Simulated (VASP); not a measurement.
A run of VASP 6.6.1 is set up as follows.

INCAR

```
PREC = Accurate
ENCUT = 520
EDIFF = 1E-8
ISMEAR = -1
SIGMA = 0.03
LREAL = False
LASPH = True
NELM = 100
ALGO = Normal
ISIF = 2
LWAVE = False
LCHARG = False
GGA = PE
LEFG = True
NBANDS = 11
```

File KPOINTS:

```
Automatic mesh
0
Gamma
  13 13 13
```

POSCAR

```
Pd
1.0
    2.6129210813      0.0000000000      0.0000000000
    0.0000000000      2.6129210813      0.0000000000
    0.0000000000      0.0000000000      2.6129210813
Pd
1
Direct
    0.0000000000      0.0000000000      0.0000000000
```

Potentials or basis: VASP PAW PBE potentials, release 64 (Pd).

Command:

```console
$ cat potpaw_PBE.64/Pd/POTCAR > POTCAR
$ mpirun -np 1 vasp_std > vasp.out
```

Question: Predict the band gap on the k mesh.

Answer: Zero (band 5 reaches 8.22 eV, above the bottom of band 6 at 6.56 eV).

Question: Predict the pressure.

Answer: -0.3 GPa.

Caveat: without QUAD_EFG the Cq values of the log hold for a quadrupole moment of 1 mb, not for the nuclei.

Time and hardware: the VASP run behind this took 21 s on one MPI rank of Intel Xeon 8259CL. The host was shared, so the time is rough.
